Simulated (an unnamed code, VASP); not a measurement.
# Two plane-wave programs on Ta3Cu

```
Ta Cu
1.0
     5.41602    0.00000    0.00000
    -2.70801    4.69041    0.00000
     0.00000    0.00000    2.76615
Ta Cu
3 1
Direct
  0.50000 0.00000 0.00000
  0.00000 0.50000 0.00000
  0.50000 0.50000 0.00000
  0.00000 0.00000 0.50000
```

Alike in both runs: task relaxation of cell and atoms; functional PBE; k mesh 12 × 12 × 16; occupations gaussian, width 0.1 eV; no spin polarisation.

```csv
,VASP,unnamed code
version,VASP 6.6.1,unnamed code
potentials or method,"VASP PAW PBE potentials, release 64 (Ta_pv, Cu)","scalar-relativistic, plane waves, PAW"
plane-wave cutoff (eV),600,420
valence electrons in the cell,44,58
```

VASP gave:

- gap on the k mesh at the Fermi level, each at its own relaxed structure (eV): none
- relaxed volume (Å³/atom): 17.55
- relaxed length of the cell vector where the two differ most in proportion (Å): 5.428

**Question.** What did the unnamed code give for the same quantities?

**Answer.** gap on the k mesh at the Fermi level, each at its own relaxed structure (eV): none; relaxed volume (Å³/atom): 17.51; relaxed length of the cell vector where the two differ most in proportion (Å): 5.424.

A gap of «none» marks a metal or a gap that the smearing closes. VASP's potentials hold 44 valence electrons a cell and the unnamed code's 58, so a difference there can come from the potentials and not from the codes.

Spin-orbit coupling is off throughout.

How long it took:

|  | VASP | unnamed code |
| --- | --- | --- |
| wall time | not given | 31 s |
| run on | 1 core | 1 thread |
| processor | AMD EPYC 7R13 (Zen 3) | AMD EPYC 9R45 (Zen 5) |
| launch command | `mpirun -np 1 vasp_std > vasp.out` | `dft run input.yaml --threads 1 --pin off --max-ram 2560MiB --backend cpu --events-out ev --progress --plain --runs-dir out` |

Each time is that of a single run on a host shared with other jobs, which can slow it. The unnamed code's time covers its whole relaxation, of 5 steps. The unnamed code was a development build. These times show the scale of the cost.
